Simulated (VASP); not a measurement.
# Ga16As5P11: single point with PBEsol

Crystal: Ga16As5P11.

```
Ga P As
1.0
    11.62851    0.00000    0.00000
     0.00000   13.44763    0.00000
     0.00000    0.00000   12.79797
Ga P As
48 33 15
Direct
  0.99964 0.16604 0.00093
  0.00009 0.16586 0.49646
  0.32947 0.16980 0.99636
  0.32950 0.17047 0.49509
  0.16569 0.41296 0.99789
  0.16626 0.41752 0.49976
  0.99510 0.66914 0.00231
  0.99917 0.66351 0.50245
  0.67146 0.17050 0.00217
  0.67108 0.16926 0.49611
  0.50040 0.41686 0.00177
  0.50058 0.41725 0.50250
  0.33731 0.66676 0.00331
  0.33391 0.66567 0.49504
  0.16657 0.91624 0.99558
  0.17158 0.91831 0.49642
  0.83487 0.41735 0.99652
  0.83390 0.41542 0.50081
  0.66851 0.66421 0.00096
  0.66758 0.66117 0.50332
  0.50157 0.91156 0.00037
  0.49670 0.91292 0.49788
  0.83264 0.91670 0.00012
  0.83244 0.92176 0.50508
  0.16260 0.08503 0.25139
  0.16561 0.08472 0.75455
  0.99898 0.32928 0.25451
  0.99849 0.33674 0.75085
  0.50398 0.07984 0.24338
  0.50035 0.08471 0.74895
  0.33785 0.33803 0.25429
  0.33298 0.34053 0.75091
  0.16448 0.58866 0.25141
  0.16126 0.58203 0.74695
  0.99364 0.83262 0.24715
  0.99555 0.83033 0.75118
  0.83267 0.08257 0.24913
  0.83286 0.07871 0.75627
  0.66242 0.33180 0.25255
  0.66748 0.33739 0.75252
  0.50220 0.58289 0.25096
  0.50442 0.58134 0.75364
  0.33794 0.83088 0.24968
  0.33326 0.83090 0.75602
  0.83237 0.58619 0.25357
  0.83312 0.58306 0.75043
  0.66746 0.83210 0.24503
  0.67020 0.82931 0.75270
  0.99806 0.16597 0.18717
  0.16459 0.41753 0.68594
  0.99692 0.66780 0.18774
  0.99718 0.66584 0.68725
  0.66837 0.16724 0.18731
  0.50157 0.41788 0.18763
  0.50196 0.41806 0.68834
  0.33543 0.66532 0.18906
  0.83310 0.41857 0.68741
  0.66734 0.66607 0.18671
  0.66799 0.66477 0.68892
  0.50191 0.91383 0.18501
  0.83125 0.91755 0.18491
  0.83248 0.91536 0.69022
  0.16591 0.08415 0.43571
  0.16499 0.08346 0.93835
  0.00023 0.33246 0.43919
  0.99924 0.33144 0.93623
  0.33366 0.33679 0.43888
  0.33386 0.33543 0.93600
  0.16534 0.58338 0.43717
  0.99796 0.83376 0.93685
  0.83411 0.08426 0.43483
  0.83341 0.08293 0.94048
  0.66606 0.33505 0.43790
  0.66705 0.33546 0.93787
  0.50089 0.58179 0.43685
  0.50151 0.58274 0.93941
  0.33310 0.83132 0.43428
  0.33372 0.83152 0.93991
  0.83372 0.58091 0.43908
  0.83349 0.58315 0.93623
  0.66834 0.83004 0.93823
  0.99756 0.16685 0.68692
  0.33351 0.16903 0.18661
  0.33202 0.17064 0.68588
  0.16597 0.41772 0.18839
  0.67002 0.16827 0.68645
  0.33438 0.66395 0.68586
  0.16658 0.91542 0.18587
  0.16620 0.91588 0.68777
  0.83238 0.41653 0.18747
  0.50107 0.91461 0.68791
  0.49988 0.08317 0.43393
  0.50138 0.08315 0.93874
  0.16520 0.58395 0.93755
  0.99870 0.83381 0.43761
  0.66829 0.83064 0.43612
```

```
Program             : VASP 6.6.1
Task                : single point
Functional          : PBEsol
Potentials or basis : VASP PAW PBE potentials, release 64 (Ga_d, P, As)
Cutoff              : 520 eV
k mesh              : 1 × 1 × 1, shifted
Occupations         : fermi-dirac, width 0.05 eV
Spin                : no spin polarisation
```

- Pressure: 0.0 GPa
- Largest force: 0.047 eV/Å
- Band gap on the k mesh: 1.45 eV

Forces in eV/Å, atoms in the order of the input:
```
Ga  -0.030 -0.005  0.001
Ga  -0.028 -0.004 -0.016
Ga  -0.041  0.002 -0.011
Ga  -0.043  0.000 -0.009
Ga  -0.026 -0.019 -0.009
Ga  -0.026 -0.005  0.002
Ga  -0.040  0.003  0.006
Ga  -0.028 -0.016  0.008
Ga  -0.014  0.005  0.006
Ga  -0.014  0.007 -0.011
Ga  -0.027 -0.001  0.001
Ga  -0.027 -0.002  0.004
Ga  -0.013  0.007  0.008
Ga  -0.025 -0.004 -0.012
Ga  -0.025 -0.004 -0.014
Ga  -0.014  0.007 -0.009
Ga  -0.025 -0.003 -0.014
Ga  -0.027 -0.001 -0.001
Ga  -0.026 -0.003  0.000
Ga  -0.026 -0.020  0.008
Ga  -0.029 -0.021  0.005
Ga  -0.045 -0.014 -0.005
Ga  -0.026 -0.002  0.003
Ga  -0.028  0.014  0.013
Ga   0.010  0.000  0.010
Ga   0.028 -0.008  0.017
Ga   0.025 -0.021  0.013
Ga   0.023  0.009  0.002
Ga   0.038 -0.010 -0.009
Ga   0.025 -0.004 -0.003
Ga   0.040  0.005  0.011
Ga   0.025  0.012  0.002
Ga   0.021  0.014  0.003
Ga   0.012 -0.017 -0.013
Ga   0.008 -0.016 -0.013
Ga   0.011 -0.016  0.004
Ga   0.023 -0.006  0.000
Ga   0.027 -0.021  0.012
Ga   0.012 -0.011  0.005
Ga   0.025  0.010  0.006
Ga   0.023 -0.007  0.000
Ga   0.041 -0.012  0.007
Ga   0.039 -0.013  0.007
Ga   0.029 -0.006  0.018
Ga   0.026  0.007  0.004
Ga   0.025 -0.003 -0.004
Ga   0.023 -0.005 -0.017
Ga   0.040 -0.009  0.003
P   -0.027  0.010  0.005
P   -0.022  0.008  0.005
P   -0.020  0.006  0.004
P   -0.027  0.007  0.006
P   -0.028 -0.002  0.006
P   -0.024  0.008  0.006
P   -0.021  0.012  0.002
P   -0.018  0.006  0.002
P   -0.024  0.008  0.006
P   -0.022  0.010  0.001
P   -0.018  0.000  0.001
P   -0.022 -0.003  0.002
P   -0.020  0.006  0.003
P   -0.028  0.002  0.009
P    0.025  0.010 -0.004
P    0.025  0.009 -0.003
P    0.023  0.005 -0.005
P    0.017  0.001 -0.003
P    0.025  0.004 -0.004
P    0.024  0.002 -0.002
P    0.023 -0.002 -0.004
P    0.025  0.002 -0.005
P    0.031 -0.003 -0.006
P    0.029 -0.007 -0.006
P    0.025  0.001 -0.006
P    0.026  0.006 -0.004
P    0.022 -0.001 -0.003
P    0.026 -0.006 -0.005
P    0.029  0.005 -0.005
P    0.025  0.004 -0.006
P    0.023  0.003  0.000
P    0.024  0.013  0.001
P    0.018  0.005  0.000
As  -0.028 -0.002  0.001
As  -0.015  0.004 -0.002
As  -0.033  0.004  0.005
As  -0.023 -0.017  0.004
As  -0.025  0.003  0.001
As  -0.026  0.014  0.000
As  -0.019  0.007 -0.003
As  -0.021  0.009  0.001
As  -0.017 -0.003  0.005
As  -0.028  0.002  0.003
As   0.026  0.011 -0.007
As   0.021  0.013  0.002
As   0.027  0.013 -0.006
As   0.034  0.008 -0.007
As   0.034  0.013 -0.002
```

Stress tensor (GPa, compression positive):
```
 0.01 -0.07  0.00
-0.07  0.01 -0.01
 0.00 -0.01  0.02
```

Levels at points of the mesh, in eV from the valence-band top:
```csv
k point,band 430,band 431,band 432,band 433,band 434,band 435
"(0.25, 0.25, 0.25)",-0.43,-0.22,-0.01,1.45,1.64,1.71
```

Wall time 11 min on 1 × NVIDIA H100 80GB with 1 thread of AMD EPYC 7R13 Processor (Zen 3), on a shared host, peak memory 3.7 GiB.

Caveat: the PAW data sets were made with another functional, which shifts forces and pressure a little; a shifted mesh leaves out Γ, where band edges can lie. A k mesh can miss the band edges.
